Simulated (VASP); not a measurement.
The system is Li.

```
Li
1.0
    -0.00003   -2.73765    0.01787
    -5.43611   -0.00005    0.00595
     0.00595    0.03574   -5.37993
Li
4
Cartesian
  0.0546 0.0482 0.0003
  -0.0156 -0.0091 -2.6913
  -2.7056 -0.0365 -0.0053
  -2.7635 0.0331 -2.6777
```

```yaml
Program: VASP 6.6.1
Task: relaxation of cell and atoms
Functional: PBE
Potentials_or_basis: VASP PAW PBE potentials, release 64 (Li_sv)
Cutoff: 600 eV
k_mesh: 8 × 4 × 4
Occupations: gaussian, width 0.2 eV
Spin: no spin polarisation
```

At the start: pressure 0.2 GPa; volume 20.02 Å³/atom.

**Question.** How do energy, volume and symmetry change on relaxing?

**Answer.** Over 59 steps the energy falls by 127.3 meV/atom and the volume is 19.66 Å³/atom (-1.8 %); space group P2_1/c (No. 14, to 0.1 Å) before, I4/mmm (No. 139, to 0.1 Å).

Step by step:
| step | energy change (eV) | largest force (eV/Å) | pressure (GPa) | volume (Å³) |
| --- | --- | --- | --- | --- |
| 1 | 0.0000 | 0.0881 | 0.20 | 80.06 |
| 3 | -0.0056 | 0.0558 | 0.03 | 81.08 |
| 5 | -0.0106 | 0.0513 | -0.08 | 81.82 |
| 7 | -0.0174 | 0.2194 | -0.51 | 85.02 |
| 9 | -0.0193 | 0.1704 | -0.40 | 84.09 |
| 11 | -0.0242 | 0.1965 | -0.45 | 84.41 |
| 13 | -0.0459 | 0.2794 | -0.59 | 85.52 |
| 15 | -0.0769 | 0.3916 | -0.84 | 86.48 |
| 17 | -0.0912 | 0.3924 | -0.84 | 85.84 |
| 19 | -0.1651 | 0.2998 | -0.22 | 81.06 |
| 21 | -0.1906 | 0.2003 | 0.54 | 76.66 |
| 23 | -0.2109 | 0.0878 | 0.07 | 78.33 |
| 25 | -0.2199 | 0.1189 | -0.08 | 79.42 |
| 27 | -0.2386 | 0.1170 | -0.06 | 79.65 |
| 29 | -0.3010 | 0.1647 | 0.00 | 80.32 |
| 31 | -0.3060 | 0.1729 | 0.01 | 80.47 |
| 33 | -0.3130 | 0.2089 | -0.10 | 81.30 |
| 35 | -0.3291 | 0.1682 | -0.07 | 80.96 |
| 37 | -0.4058 | 0.1029 | 0.01 | 80.38 |
| 39 | -0.4108 | 0.0998 | 0.03 | 80.24 |
| 41 | -0.4218 | 0.0943 | -0.02 | 80.48 |
| 43 | -0.4402 | 0.0780 | -0.05 | 80.11 |
| 45 | -0.4505 | 0.0837 | 0.03 | 79.42 |
| 47 | -0.4633 | 0.0642 | 0.03 | 79.12 |
| 49 | -0.4718 | 0.0482 | 0.03 | 79.04 |
| 51 | -0.4815 | 0.1020 | -0.08 | 79.61 |
| 53 | -0.4883 | 0.1128 | 0.00 | 79.22 |
| 55 | -0.4970 | 0.0815 | 0.07 | 78.76 |
| 57 | -0.5064 | 0.0446 | -0.13 | 79.34 |
| 59 | -0.5093 | 0.0237 | 0.04 | 78.66 |

Final structure:
```
Li
1.0
     0.01180   -3.05683    0.36545
    -5.19681    0.12115    0.44104
     0.47641    0.82785   -5.09281
Li
4
Direct
  0.63236 0.87828 0.00135
  0.36568 0.12343 0.50132
  0.13122 0.37574 0.99930
  0.87074 0.62255 0.49803
```

Caveat: the cutoff is under 1.25 times the usual one of these potentials, so pressure, stress and relaxed cells hold a basis-set (Pulay) error.

The PBE cell relaxation behind this (4 atoms in its input) took 16 min on one MPI rank of Intel Xeon Platinum 8559C (Emerald Rapids). Launch command: `mpirun -np 1 vasp_std > vasp.out`. The host was shared with other jobs, which can slow a run.
